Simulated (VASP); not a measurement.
# Si (a cell with a defect) in VASP: single point with PBE

Aim: the single point of Si (a cell with a defect) with PBE.

Everything below comes from runs of VASP 6.6.1. Logs are shortened: lines on timing, memory, paths and dates and some standing lists are left out, and cuts for length are marked.

## Step 1: The cell of the first run

The cell holds a defect, 17 atoms: a = 7.679 Å, b = 7.679 Å, c = 7.679 Å, α = 60.00°, β = 60.00°, γ = 60.00°.

## Step 2: Single point, PBE

Contents of INCAR:

```
SYSTEM = Si
ALGO     = Normal         ! electronic algorithm
EDIFF    = 1E-7           ! SCF threshold, eV
ENCUT    = 520            ! plane-wave cutoff, eV
GGA      = PE             ! functional
ISIF     = 2              ! what is computed and relaxed
ISMEAR   = 0              ! smearing method
LASPH    = .TRUE.         ! aspherical terms in the spheres
LCHARG   = .FALSE.        ! write CHGCAR
LREAL    = Auto         
LWAVE    = .FALSE.        ! write WAVECAR
NBANDS   = 48             ! bands
NELM     = 100            ! most SCF steps
PREC     = Accurate       ! precision mode
SIGMA    = 0.02           ! smearing width, eV
```

Contents of KPOINTS:

```
k-points
0
G
  2 2 2
  0 0 0
```

Contents of POSCAR:

```
Si
1.0
    0.0000000000      5.4300000000      5.4300000000
    5.4300000000      0.0000000000      5.4300000000
    5.4300000000      5.4300000000      0.0000000000
Si
17
Direct
   -0.0018597606      0.0148645488     -0.0107269797
    0.1104000921      0.1270426335      0.1353897790
   -0.0258635359      0.0093300184      0.5071011050
    0.1158476059      0.1512046961      0.6175511050
   -0.0018400552      0.4975938306     -0.0107479742
    0.1463445672      0.6457355433      0.0620537753
    0.0198398711      0.5192477901      0.4415413444
    0.1158898711      0.6152521179      0.6175386740
    0.4795546041     -0.0210295580      0.0623446593
    0.6275951197      0.1270225599      0.1354116943
    0.5098907919      0.0093012891      0.5071158379
    0.6060465009      0.1054372928      0.6829104052
    0.5154645488      0.4975665746     -0.0107442910
    0.6276191529      0.6098110497      0.1354000000
    0.5099390424      0.4735101289      0.5071042357
    0.6517816759      0.6152455801      0.6175452118
    0.3128089319      0.8122161142      0.5626028545
```

Potentials or basis: VASP PAW PBE potentials, release 64 (Si).

Started as:

```bash
$ cat potpaw_PBE.64/Si/POTCAR > POTCAR
$ mpirun -np 1 vasp_std > vasp.out
```

OUTCAR:

```text
SYSTEM = Si
   EDIFF = 1E-7
   ENCUT = 520
   GGA = PE
   ISIF = 2
   ISMEAR = 0
   LASPH = .TRUE.
   LREAL = Auto
   NELM = 100
   PREC = Accurate

 ion  position               nearest neighbor table
   1  0.998  0.015  0.989-  10 2.33   2 2.33   4 2.33   6 2.34
   2  0.110  0.127  0.135-   5 2.33   1 2.33   3 2.33   9 2.34
   3  0.974  0.009  0.507-   2 2.33  12 2.33  17 2.40   4 2.47   8 2.47
   4  0.116  0.151  0.618-   1 2.33   7 2.33  17 2.40   3 2.47  11 2.47
   5  0.998  0.498  0.989-  14 2.33   2 2.33   8 2.33   6 2.34
   6  0.146  0.646  0.062-  13 2.34   5 2.34   1 2.34   7 2.38  17 3.13
   7  0.020  0.519  0.442-   4 2.33   8 2.33  16 2.33   6 2.38
   8  0.116  0.615  0.618-   5 2.33   7 2.33  17 2.40  15 2.47   3 2.47
   9  0.480  0.979  0.062-   2 2.34  10 2.34  14 2.34  12 2.38  17 3.14
  10  0.628  0.127  0.135-   1 2.33  13 2.33  11 2.33   9 2.34
  11  0.510  0.009  0.507-  10 2.33  12 2.33  17 2.40   4 2.47  16 2.47
  12  0.606  0.105  0.683-  15 2.33  11 2.33   3 2.33   9 2.38
  13  0.515  0.498  0.989-  14 2.33  10 2.33  16 2.33   6 2.34
  14  0.628  0.610  0.135-   5 2.33  13 2.33  15 2.33   9 2.34
  15  0.510  0.474  0.507-  14 2.33  12 2.33  17 2.40  16 2.47   8 2.47
  16  0.652  0.615  0.618-  13 2.33   7 2.33  17 2.40  15 2.47  11 2.47
  17  0.313  0.812  0.563-   3 2.40  11 2.40   8 2.40  15 2.40  16 2.40   4 2.40   6 3.13   9 3.14

  LATTYP: Found a face centered cubic cell.
 ALAT       =    10.8600000000

  Lattice vectors:

 A1 = (   0.0000000000,   5.4300000000,   5.4300000000)
 A2 = (   5.4300000000,   0.0000000000,   5.4300000000)
 A3 = (   5.4300000000,   5.4300000000,   0.0000000000)

Analysis of symmetry for initial positions (statically):
=====================================================================
 Subroutine PRICEL returns:
 Original cell was already a primitive cell.

 Routine SETGRP: Setting up the symmetry group for a
 face centered cubic supercell.

 Subroutine GETGRP returns: Found  1 space group operations
 (whereof  1 operations were pure point group operations)
 out of a pool of 48 trial point group operations.

The static configuration has the point symmetry C_1 .

Analysis of symmetry for dynamics (positions and initial velocities):
=====================================================================
 Subroutine PRICEL returns:
 Original cell was already a primitive cell.

 Routine SETGRP: Setting up the symmetry group for a
 face centered cubic supercell.

 Subroutine GETGRP returns: Found  1 space group operations
 (whereof  1 operations were pure point group operations)
 out of a pool of 48 trial point group operations.

The dynamic configuration has the point symmetry C_1 .

 Subroutine INISYM returns: Found  1 space group operations
 (whereof  1 operations are pure point group operations),
 and found     1 'primitive' translations

----------------------------------------------------------------------------------------

                                     Primitive cell

  volume of cell :     320.2060

  direct lattice vectors                    reciprocal lattice vectors
     0.000000000  5.430000000  5.430000000    -0.092081031  0.092081031  0.092081031
     5.430000000  0.000000000  5.430000000     0.092081031 -0.092081031  0.092081031
     5.430000000  5.430000000  0.000000000     0.092081031  0.092081031 -0.092081031

  length of vectors
     7.679179644  7.679179644  7.679179644     0.159489025  0.159489025  0.159489025

  position of ions in fractional coordinates (direct lattice)
     0.998140239  0.014864549  0.989273020
     0.110400092  0.127042633  0.135389779
     0.974136464  0.009330018  0.507101105
     0.115847606  0.151204696  0.617551105
     0.998159945  0.497593831  0.989252026
     0.146344567  0.645735543  0.062053775
[... 9 lines left out ...]
     0.651781676  0.615245580  0.617545212
     0.312808932  0.812216114  0.562602854

  ion indices of the primitive-cell ions
   primitive index   ion index
                 1           1
                 2           2
                 3           3
                 4           4
                 5           5
                 6           6
[... 9 lines left out ...]
                16          16
                17          17

----------------------------------------------------------------------------------------

 KPOINTS: k-points

Automatic generation of k-mesh.
 Grid dimensions read from file:
 generate k-points for:    2    2    2

 Generating k-lattice:

  Cartesian coordinates                     Fractional coordinates (reciprocal lattice)
    -0.046040516  0.046040516  0.046040516     0.500000000  0.000000000  0.000000000
     0.046040516 -0.046040516  0.046040516     0.000000000  0.500000000  0.000000000
     0.046040516  0.046040516 -0.046040516     0.000000000  0.000000000  0.500000000

  Length of vectors
     0.079744512  0.079744512  0.079744512

  Shift w.r.t. Gamma in fractional coordinates (k-lattice)
     0.000000000  0.000000000  0.000000000

 Subroutine IBZKPT returns following result:
 ===========================================

 Found      8 irreducible k-points:

 Following reciprocal coordinates:
            Coordinates               Weight
  0.000000  0.000000  0.000000      1.000000
  0.500000  0.000000  0.000000      1.000000
  0.000000  0.500000  0.000000      1.000000
  0.000000  0.000000  0.500000      1.000000
  0.500000  0.500000  0.500000      1.000000
  0.500000  0.500000  0.000000      1.000000
  0.000000  0.500000  0.500000      1.000000
  0.500000  0.000000  0.500000      1.000000
   k-points           NKPTS =      8   k-points in BZ     NKDIM =      8   number of bands    NBANDS=     48
   number of dos      NEDOS =    301   number of ions     NIONS =     17
   total plane-waves  NPLWV = 216000
   dimension x,y,z NGX =    60 NGY =   60 NGZ =   60
   dimension x,y,z NGXF=   120 NGYF=  120 NGZF=  120
   ions per type =              17
   NGX,Y,Z   is equivalent  to a cutoff of  12.99, 12.99, 12.99 a.u.
   NGXF,Y,Z  is equivalent  to a cutoff of  25.98, 25.98, 25.98 a.u.
 SYSTEM =  Si
   PREC   = accura    normal or accurate (medium, high low for compatibility)
   ISTART =      0    job   : 0-new  1-cont  2-samecut
   ICHARG =      2    charge: 1-file 2-atom 10-const
   ISPIN  =      1    spin polarized calculation?
   LNONCOLLINEAR =      F non collinear calculations
   LSORBIT =      F    spin-orbit coupling
   LASPH  =      T    aspherical Exc in radial PAW
   ENCUT  =  520.0 eV  38.22 Ry    6.18 a.u.  14.28 14.28 14.28*2*pi/ulx,y,z
   NELM   =    100;   NELMIN=  2; NELMDL= -5     # of ELM steps
   EDIFF  = 0.1E-06   stopping-criterion for ELM
   LREAL  =      T    real-space projection
   EDIFFG = 0.1E-05   stopping-criterion for IOM
   NSW    =      0    number of steps for IOM
   IBRION =     -1    ionic relax: 0-MD 1-quasi-New 2-CG
   NFREE  =      0    steps in history (QN), initial steepest desc. (CG)
   ISIF   =      2    stress and relaxation
   ISYM   =      2    0-nonsym 1-usesym 2-fastsym
   POTIM  = 0.5000    time-step for ionic-motion
   TEBEG  =    0.0;   TEEND  =   0.0 temperature during run
   PSTRESS=    0.0 pullay stress
   NELECT =      68.0000    total number of electrons
   NUPDOWN=      -1.0000    fix difference up-down
   EMIN   =  10.00;   EMAX   =-10.00  energy-range for DOS
   EFERMI =   0.00;   METHOD = LEGACY
   ISMEAR =     0;   SIGMA  =   0.02  broadening in eV -4-tet -1-fermi 0-gaus
   EFERMI_NEDOS =   21; number of points for ismear=-14 and -15
   IALGO  =     38    algorithm
   IMIX   =      4    mixing-type and parameters
     AMIX     =   0.40;   BMIX     =  1.00
     AMIX_MAG =   1.60;   BMIX_MAG =  1.00
  volume/ion in A,a.u.               =      18.84       127.11
  Fermi-wavevector in a.u.,A,eV,Ry     =   0.976715  1.845724 12.979587  0.953973
  Thomas-Fermi vector in A             =   2.107356
   LORBIT       =      0    0 simple, 1 ext, 2 COOP (PROOUT), +10 PAW based schemes
   GGA     = PE    functional components
   LHFCALC =     F    Hartree Fock is set to
   AEXX    =    0.0000 exact exchange contribution
   IVDW    =     0    specifies the selected vdW correction
   LEPSILON=     F    determine dielectric tensor
   LRPA    =     F    only Hartree local field effects (RPA)
 non-spin polarized calculation
 Gauss-broadening in eV      SIGMA  =   0.02
  energy-cutoff  :      520.00
  volume of cell :      320.21
 maximum number of plane-waves:      8646
 NGX is ok and might be reduce to    60

 number of electron      68.0000000 magnetization

 Free energy of the ion-electron system (eV)
  ---------------------------------------------------
  ext. energy  EPLUGINS =         0.00000000
  ---------------------------------------------------
  free energy    TOTEN  =       -87.68274019 eV

  energy without entropy =      -87.68269259  energy(sigma->0) =      -87.68271639

 E-fermi :   6.6929     XC(G=0):  -9.6934

 val. band max:        6.6523041425   @ k =   0.0000   0.0000   0.5000
 cond. band min:       6.7361152831   @ k =   0.0000   0.0000   0.0000
 fundamental gap:      0.0838111406
 Fermi energy:         6.6928638325

 k-point     1 :       0.0000    0.0000    0.0000
  band No.  band energies     occupation
      1      -6.2124      2.00000
      2      -3.8660      2.00000
      3      -3.6348      2.00000
      4      -3.6347      2.00000
      5      -3.3613      2.00000
      6      -2.5169      2.00000
[... 38 lines left out ...]
     45       8.7329      0.00000
     46       8.8404      0.00000

 k-point     2 :       0.5000    0.0000    0.0000
  band No.  band energies     occupation
      1      -5.7334      2.00000
      2      -4.9999      2.00000
      3      -3.5694      2.00000
      4      -3.4447      2.00000
      5      -3.1825      2.00000
      6      -3.0137      2.00000
[... 38 lines left out ...]
     45       9.5325      0.00000
     46      10.1228      0.00000

 k-point     3 :       0.0000    0.5000    0.0000
  band No.  band energies     occupation
      1      -5.7333      2.00000
      2      -5.0001      2.00000
      3      -3.5694      2.00000
      4      -3.4446      2.00000
      5      -3.1826      2.00000
      6      -3.0136      2.00000
[... 38 lines left out ...]
     45       9.5326      0.00000
     46      10.1228      0.00000

 k-point     4 :       0.0000    0.0000    0.5000
  band No.  band energies     occupation
      1      -5.8147      2.00000
      2      -4.8607      2.00000
      3      -3.4091      2.00000
      4      -3.4089      2.00000
      5      -3.3313      2.00000
      6      -2.9815      2.00000
[... 38 lines left out ...]
     45       9.8185      0.00000
     46      10.1468      0.00000

 k-point     5 :       0.5000    0.5000    0.5000
  band No.  band energies     occupation
      1      -5.7334      2.00000
      2      -4.9999      2.00000
      3      -3.5694      2.00000
      4      -3.4447      2.00000
      5      -3.1825      2.00000
      6      -3.0138      2.00000
[... 38 lines left out ...]
     45       9.5325      0.00000
     46      10.1228      0.00000

 k-point     6 :       0.5000    0.5000    0.0000
  band No.  band energies     occupation
      1      -5.6052      2.00000
      2      -4.6947      2.00000
      3      -4.0712      2.00000
      4      -3.8818      2.00000
      5      -3.7841      2.00000
      6      -3.5910      2.00000
[... 38 lines left out ...]
     45      10.3849      0.00000
     46      10.4228      0.00000

 k-point     7 :       0.0000    0.5000    0.5000
  band No.  band energies     occupation
      1      -5.6052      2.00000
      2      -4.6948      2.00000
      3      -4.0712      2.00000
      4      -3.8817      2.00000
      5      -3.7842      2.00000
      6      -3.5909      2.00000
[... 38 lines left out ...]
     45      10.3850      0.00000
     46      10.4228      0.00000

 k-point     8 :       0.5000    0.0000    0.5000
  band No.  band energies     occupation
      1      -5.6052      2.00000
      2      -4.6947      2.00000
      3      -4.0712      2.00000
      4      -3.8817      2.00000
      5      -3.7842      2.00000
      6      -3.5910      2.00000
[... 38 lines left out ...]
     45      10.3849      0.00000
     46      10.4229      0.00000
 [bands above 46 left out]

------------------------ aborting loop because EDIFF is reached ----------------------------------------

  FORCE on cell =-STRESS in cart. coord.  units (eV):
  Direction    XX          YY          ZZ          XY          YZ          ZX
  --------------------------------------------------------------------------------------
  -------------------------------------------------------------------------------------
  Total        9.1394391      9.1437479      9.1454031     -0.8097686      0.8141910      0.8118606
  in kB       45.7299408     45.7515006     45.7597824     -4.0517441      4.0738722      4.0622118
  external PRESSURE =      45.7470746 kB  Pullay stress =       0.0000000 kB

 VOLUME and BASIS-vectors are now :
 -----------------------------------------------------------------------------
  energy-cutoff  :      520.00
  volume of cell :      320.21
      direct lattice vectors                 reciprocal lattice vectors
     0.000000000  5.430000000  5.430000000    -0.092081031  0.092081031  0.092081031
     5.430000000  0.000000000  5.430000000     0.092081031 -0.092081031  0.092081031
     5.430000000  5.430000000  0.000000000     0.092081031  0.092081031 -0.092081031

 POSITION                                       TOTAL-FORCE (eV/Angst)
 -----------------------------------------------------------------------------------
      5.45247     10.79165      5.50062         0.001301      0.003057     -0.002007
      1.42501      1.33464      1.28931        -0.001827     -0.000690      0.001870
      2.80422      8.04312      5.34022        -0.003064      0.003160      0.001768
      4.17434      3.98236      1.45009        -0.000933      0.002845     -0.002248
      8.07357     10.79165      8.12194         0.001523      0.002627     -0.001698
      3.84330      1.13160      4.30100        -0.004367     -0.004873      0.004283
[... 9 lines left out ...]
      6.69405      6.89245      6.87996         0.002361     -0.001035     -0.001347
      7.46527      4.75349      6.10889         0.000559     -0.001145      0.000245
 -----------------------------------------------------------------------------------
    total drift:                                0.009059     -0.003425     -0.005042

  FREE ENERGIE OF THE ION-ELECTRON SYSTEM (eV)
  ---------------------------------------------------
  free  energy   TOTEN  =       -87.6827401888 eV

  energy  without entropy=      -87.6826925936  energy(sigma->0) =      -87.68271639
```

Wall time 2 min (1 thread of Intel Xeon 6975P-C (Granite Rapids), shared host); peak memory 0.47 GiB.

Results:

```yaml
Free_energy: -87.6827 eV
Pressure: 4.6 GPa
Largest_force: 0.008 eV/Å
Band_gap_on_the_k_mesh: 0.08 eV
```

Forces on the atoms (eV/Å):
```
Si   0.001  0.003 -0.002
Si  -0.002 -0.001  0.002
Si  -0.003  0.003  0.002
Si  -0.001  0.003 -0.002
Si   0.002  0.003 -0.002
Si  -0.004 -0.005  0.004
Si   0.001  0.003 -0.002
Si   0.002  0.002  0.000
Si   0.004  0.003 -0.003
Si  -0.003 -0.001  0.001
Si  -0.003 -0.003 -0.002
Si  -0.002 -0.002  0.002
Si   0.003  0.002 -0.002
Si  -0.001 -0.002  0.003
Si   0.003 -0.004  0.003
Si   0.002 -0.001 -0.001
Si   0.001 -0.001  0.000
```

Stress tensor (GPa, compression positive):
```
 4.57 -0.41  0.41
-0.41  4.58  0.41
 0.41  0.41  4.58
```

Caveat: the k points lie up to 0.50 Å⁻¹ apart.
